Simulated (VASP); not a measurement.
# InGaO2 (P1) in VASP: relaxation of cell and atoms with PBE

Aim: the relaxation of cell and atoms of InGaO2 with PBE.

All numbers are computed with VASP 6.6.1; they aren't measurements. Logs are shortened: lines on timing, memory, paths and dates and some standing lists are left out, and cuts for length are marked.

## Step 1: The cell of the first run

The typed cell holds 8 atoms: a = 6.966 Å, b = 13.913 Å, c = 6.858 Å, α = 25.22°, β = 25.72°, γ = 25.43°.

## Step 2: Relaxation of cell and atoms, PBE

INCAR reads:

```
ALGO = Fast
EDIFF = 1E-5
EDIFFG = -0.03
ENCUT = 520
GGA = PE
IBRION = 2
ISIF = 3
ISMEAR = 0
ISYM = 0
KPAR = 4
LASPH = T
LCHARG = F
LREAL = Auto
LWAVE = F
NELM = 80
NSW = 110
PREC = Normal
SIGMA = 0.15
```

KPOINTS reads:

```
k-points
0
Gamma
  7 4 7
```

POSCAR reads:

```
InGaO2
1.0
    1.5428707900      1.0273674400      6.7150995100
   -3.0436568300      1.9842730200     13.4298768100
   -0.0199897000     -1.6238873200      6.6625836800
In Ga O
2 2 4
Direct
    0.9996172400      0.9908946900      0.0225923200
    0.9847214800      0.5113176800      0.0033831800
    0.4892282300      0.2474624000      0.5155721600
    0.4752321500      0.7497927600      0.5217965200
    0.1274709700      0.0580930200      0.1119685500
    0.1290280700      0.5629027400      0.1017446400
    0.9136479400      0.4533530300      0.8388577500
    0.9046349900      0.9341212300      0.8929280300
```

Potentials or basis: VASP PAW PBE potentials, release 64 (In_d, Ga_d, O).

The run is started by

```
cat potpaw_PBE.64/In_d/POTCAR potpaw_PBE.64/Ga_d/POTCAR potpaw_PBE.64/O/POTCAR > POTCAR
mpirun -np 4 vasp_std > vasp.out
```

OUTCAR:

```text
EDIFF = 1E-5
   EDIFFG = -0.03
   ENCUT = 520
   GGA = PE
   IBRION = 2
   ISIF = 3
   ISMEAR = 0
   ISYM = 0
   LASPH = T
   LREAL = Auto
   NELM = 80
   NSW = 110
   PREC = Normal

 ion  position               nearest neighbor table
   1  1.000  0.991  0.023-   8 2.26   5 2.36   2 2.93   2 2.98   2 3.11   2 3.15
   2  0.985  0.511  0.003-   6 2.32   7 2.35   1 2.93   1 2.98   1 3.11   1 3.15
   3  0.489  0.247  0.516-   7 1.98   5 1.99   6 2.00   5 2.06   8 2.09   7 2.24
   4  0.475  0.750  0.522-   6 1.93   5 1.96   8 2.01   7 2.01   6 2.08   8 2.17
   5  0.127  0.058  0.112-   4 1.96   3 1.99   3 2.06   1 2.36
   6  0.129  0.563  0.102-   4 1.93   3 2.00   4 2.08   2 2.32
   7  0.914  0.453  0.839-   3 1.98   4 2.01   3 2.24   2 2.35
   8  0.905  0.934  0.893-   4 2.01   3 2.09   4 2.17   1 2.26

IMPORTANT INFORMATION: All symmetrisations will be switched off!
NOSYMM: (Re-)initialisation of all symmetry stuff for point group C_1.

----------------------------------------------------------------------------------------

                                     Primitive cell

  volume of cell :     108.0591

  direct lattice vectors                    reciprocal lattice vectors
     1.542870790  1.027367440  6.715099510     0.324165119  0.185177914  0.046106442
    -3.043656830  1.984273020 13.429876810    -0.164257209  0.096370767  0.022995856
    -0.019989700 -1.623887320  6.662583680     0.004375637 -0.380893625  0.057268945

  length of vectors
     6.966239700 13.912684049  6.857654913     0.376164443  0.191824307  0.385199730

  position of ions in fractional coordinates (direct lattice)
     0.999617240  0.990894690  0.022592320
     0.984721480  0.511317680  0.003383180
     0.489228230  0.247462400  0.515572160
     0.475232150  0.749792760  0.521796520
     0.127470970  0.058093020  0.111968550
     0.129028070  0.562902740  0.101744640
     0.913647940  0.453353030  0.838857750
     0.904634990  0.934121230  0.892928030

  ion indices of the primitive-cell ions
   primitive index   ion index
                 1           1
                 2           2
                 3           3
                 4           4
                 5           5
                 6           6
                 7           7
                 8           8

----------------------------------------------------------------------------------------

 KPOINTS: k-points

Automatic generation of k-mesh.
 Grid dimensions read from file:
 generate k-points for:    7    4    7

 Generating k-lattice:

  Cartesian coordinates                     Fractional coordinates (reciprocal lattice)
     0.046309303  0.026453988  0.006586635     0.142857143 -0.000000000  0.000000000
    -0.041064302  0.024092692  0.005748964     0.000000000  0.250000000  0.000000000
     0.000625091 -0.054413375  0.008181278     0.000000000  0.000000000  0.142857143

  Length of vectors
     0.053737778  0.047956077  0.055028533

  Shift w.r.t. Gamma in fractional coordinates (k-lattice)
     0.000000000  0.000000000  0.000000000

 Subroutine IBZKPT returns following result:
 ===========================================

 Found     99 irreducible k-points:

 Following reciprocal coordinates:
            Coordinates               Weight
  0.000000  0.000000  0.000000      1.000000
  0.142857 -0.000000 -0.000000      2.000000
  0.285714 -0.000000 -0.000000      2.000000
  0.428571  0.000000  0.000000      2.000000
  0.000000  0.250000 -0.000000      2.000000
  0.142857  0.250000  0.000000      2.000000
[... 16 lines left out ...]
  0.000000  0.250000  0.142857      2.000000
  0.142857  0.250000  0.142857      2.000000
 [... further k-points ...]
   k-points           NKPTS =     99   k-points in BZ     NKDIM =     99   number of bands    NBANDS=     45
   number of dos      NEDOS =    301   number of ions     NIONS =      8
   total plane-waves  NPLWV = 128000
   dimension x,y,z NGX =    40 NGY =   80 NGZ =   40
   dimension x,y,z NGXF=    80 NGYF=  160 NGZF=   80
   ions per type =               2   2   4
   NGX,Y,Z   is equivalent  to a cutoff of   9.55,  9.56,  9.70 a.u.
   NGXF,Y,Z  is equivalent  to a cutoff of  19.09, 19.12, 19.39 a.u.
 SYSTEM =  unknown system
   PREC   = normal    normal or accurate (medium, high low for compatibility)
   ISTART =      0    job   : 0-new  1-cont  2-samecut
   ICHARG =      2    charge: 1-file 2-atom 10-const
   ISPIN  =      1    spin polarized calculation?
   LNONCOLLINEAR =      F non collinear calculations
   LSORBIT =      F    spin-orbit coupling
   LASPH  =      T    aspherical Exc in radial PAW
   ENCUT  =  520.0 eV  38.22 Ry    6.18 a.u.  12.95 25.87 12.75*2*pi/ulx,y,z
   NELM   =     80;   NELMIN=  2; NELMDL= -5     # of ELM steps
   EDIFF  = 0.1E-04   stopping-criterion for ELM
   LREAL  =      T    real-space projection
   EDIFFG = -.3E-01   stopping-criterion for IOM
   NSW    =    110    number of steps for IOM
   IBRION =      2    ionic relax: 0-MD 1-quasi-New 2-CG
   NFREE  =      1    steps in history (QN), initial steepest desc. (CG)
   ISIF   =      3    stress and relaxation
   ISYM   =      0    0-nonsym 1-usesym 2-fastsym
   POTIM  = 0.5000    time-step for ionic-motion
   TEBEG  =    0.0;   TEEND  =   0.0 temperature during run
   PSTRESS=    0.0 pullay stress
   NELECT =      76.0000    total number of electrons
   NUPDOWN=      -1.0000    fix difference up-down
   EMIN   =  10.00;   EMAX   =-10.00  energy-range for DOS
   EFERMI =   0.00;   METHOD = LEGACY
   ISMEAR =     0;   SIGMA  =   0.15  broadening in eV -4-tet -1-fermi 0-gaus
   EFERMI_NEDOS =   21; number of points for ismear=-14 and -15
   IALGO  =     68    algorithm
   IMIX   =      4    mixing-type and parameters
     AMIX     =   0.40;   BMIX     =  1.00
     AMIX_MAG =   1.60;   BMIX_MAG =  1.00
  volume/ion in A,a.u.               =      13.51        91.15
  Fermi-wavevector in a.u.,A,eV,Ry     =   1.455880  2.751214 28.838726  2.119587
  Thomas-Fermi vector in A             =   2.572863
   LORBIT       =      0    0 simple, 1 ext, 2 COOP (PROOUT), +10 PAW based schemes
   GGA     = PE    functional components
   LHFCALC =     F    Hartree Fock is set to
   AEXX    =    0.0000 exact exchange contribution
   IVDW    =     0    specifies the selected vdW correction
   LEPSILON=     F    determine dielectric tensor
   LRPA    =     F    only Hartree local field effects (RPA)
 conjugate gradient relaxation of ions
 non-spin polarized calculation
 RMM-DIIS sequential band-by-band and
 Gauss-broadening in eV      SIGMA  =   0.15
  energy-cutoff  :      520.00
  volume of cell :      108.06
 maximum number of plane-waves:      2924
   NGX = 25   NGY = 51   NGZ = 25

--------------------------------------- Ionic step        1  -------------------------------------------

 number of electron      76.0000034 magnetization

 Free energy of the ion-electron system (eV)
  ---------------------------------------------------
  ext. energy  EPLUGINS =         0.00000000
  ---------------------------------------------------
  free energy    TOTEN  =       -41.72573603 eV

  energy without entropy =      -41.72245618  energy(sigma->0) =      -41.72409610

------------------------ aborting loop because EDIFF is reached ----------------------------------------

  FORCE on cell =-STRESS in cart. coord.  units (eV):
  Direction    XX          YY          ZZ          XY          YZ          ZX
  --------------------------------------------------------------------------------------
  -------------------------------------------------------------------------------------
  Total       -1.4576129      1.0575210     -2.1147483     -1.3510353     -1.2927943     -0.3472565
  in kB      -21.6118250     15.6797168    -31.3550803    -20.0316124    -19.1680825     -5.1487233
  external PRESSURE =     -12.4290628 kB  Pullay stress =       0.0000000 kB
[... 107 lines left out ...]
  FREE ENERGIE OF THE ION-ELECTRON SYSTEM (eV)
  ---------------------------------------------------
  free  energy   TOTEN  =       -41.9889037902 eV

  energy  without entropy=      -41.9873875306  energy(sigma->0) =      -41.98814566

[... ionic steps 4 to 10 ...]

--------------------------------------- Ionic step       11  -------------------------------------------

 number of electron      75.9999964 magnetization

------------------------ aborting loop because EDIFF is reached ----------------------------------------

  FORCE on cell =-STRESS in cart. coord.  units (eV):
  Direction    XX          YY          ZZ          XY          YZ          ZX
  --------------------------------------------------------------------------------------
  -------------------------------------------------------------------------------------
  Total        0.0082518      0.0762526      0.0617949     -0.0085355     -0.0157394     -0.0044357
  in kB        0.1250022      1.1551142      0.9361017     -0.1293004     -0.2384280     -0.0671940
  external PRESSURE =       0.7387394 kB  Pullay stress =       0.0000000 kB
[... 69 lines left out ...]
  energy  without entropy=      -42.0572276940  energy(sigma->0) =      -42.05794962

--------------------------------------- Ionic step       13  -------------------------------------------

 number of electron      75.9999963 magnetization

 Free energy of the ion-electron system (eV)
  ---------------------------------------------------
  ext. energy  EPLUGINS =         0.00000000
  ---------------------------------------------------
  free energy    TOTEN  =       -42.05923672 eV

  energy without entropy =      -42.05777970  energy(sigma->0) =      -42.05850821

 E-fermi :   6.7923     XC(G=0): -11.2720

 val. band max:        6.7750241862   @ k =   0.0000   0.0000   0.0000
 cond. band min:       7.0471268024   @ k =   0.1429   0.2500   0.1429
 fundamental gap:      0.2721026161
 Fermi energy:         6.7922641552

 k-point     1 :       0.0000    0.0000    0.0000
  band No.  band energies     occupation
      1     -13.2510      2.00000
      2     -11.8514      2.00000
      3     -11.8343      2.00000
      4     -11.4941      2.00000
      5      -8.2094      2.00000
      6      -8.0008      2.00000
[... 1141 lines left out ...]
     44      13.8675      0.00000
     45      14.7017      0.00000

 [... further k-points ...]

------------------------ aborting loop because EDIFF is reached ----------------------------------------

  FORCE on cell =-STRESS in cart. coord.  units (eV):
  Direction    XX          YY          ZZ          XY          YZ          ZX
  --------------------------------------------------------------------------------------
  -------------------------------------------------------------------------------------
  Total        0.0380850      0.1454733      0.1434607     -0.0205730     -0.0196671     -0.0036786
  in kB        0.5765613      2.2022907      2.1718221     -0.3114506     -0.2977369     -0.0556899
  external PRESSURE =       1.6502247 kB  Pullay stress =       0.0000000 kB
[... 23 lines left out ...]
  FREE ENERGIE OF THE ION-ELECTRON SYSTEM (eV)
  ---------------------------------------------------
  free  energy   TOTEN  =       -42.0592367196 eV

  energy  without entropy=      -42.0577797022  energy(sigma->0) =      -42.05850821

 reached required accuracy - stopping structural energy minimisation
```

Wall time 51 min (4 MPI ranks of Intel Xeon Platinum 8259CL at 2.50GHz (Skylake/Cascade Lake), shared host); peak memory 0.59 GiB.

What came out:

```
Free energy                           : -42.0592 eV
Relaxed volume                        : 13.23 Å³/atom
Relaxed cell                          : a = 6.847 Å, b = 13.699 Å, c = 6.846 Å, α = 25.62°, β = 25.63°, γ = 25.65°
Space group after relaxing (to 0.1 Å) : R-3m (No. 166)
Energy gained by relaxing             : 41.7 meV/atom
Ionic steps                           : 13
Pressure after relaxing               : 0.2 GPa
Largest force after relaxing          : 0.026 eV/Å
```

Forces on the atoms (eV/Å):
```
In   0.007  0.014  0.008
In   0.006  0.009  0.000
Ga  -0.014 -0.009 -0.013
Ga   0.015 -0.011 -0.006
O    0.013  0.000  0.012
O    0.001 -0.012 -0.010
O   -0.016 -0.015  0.006
O   -0.012  0.023  0.003
```

The path:
| step | energy change (eV) | largest force (eV/Å) | pressure (GPa) | volume (Å³) |
| --- | --- | --- | --- | --- |
| 1 | 0.0000 | 1.6102 | -1.24 | 108.06 |
| 2 | -0.2600 | 0.6485 | -0.39 | 106.40 |
| 3 | -0.2632 | 0.6090 | -0.18 | 106.19 |
| 4 | -0.3202 | 0.2213 | 0.52 | 105.63 |
| 5 | -0.3236 | 0.1675 | 0.46 | 105.48 |
| 6 | -0.3311 | 0.0988 | -0.29 | 106.07 |
| 7 | -0.3314 | 0.0932 | -0.46 | 106.17 |
| 8 | -0.3329 | 0.0575 | 0.32 | 105.69 |
| 9 | -0.3329 | 0.0565 | 0.08 | 105.78 |
| 10 | -0.3329 | 0.0571 | 0.33 | 105.75 |
| 11 | -0.3329 | 0.0578 | 0.07 | 105.76 |
| 12 | -0.3329 | 0.0560 | 0.16 | 105.76 |
| 13 | -0.3335 | 0.0260 | 0.17 | 105.83 |

Final structure:
```xyz
8
Lattice="1.5169 0.8796 6.6183 -3.0477 1.7582 13.2392 -0.0033 -1.7499 6.6188" Properties=species:S:1:pos:R:3 pbc="T T T"
In    1.5064    0.8625    6.6563
In   -0.0163    1.7429   13.2798
Ga    0.0017    0.0155    9.9695
Ga   -1.5246    0.8923   16.5868
O     0.0007    0.0090    2.3258
O    -1.5208    0.8908    8.9471
O    -0.0008    0.0181   17.6101
O    -1.5273    0.8901   24.2290
```

Caveat: spin-orbit coupling is left out, which moves the levels of the heavy elements.
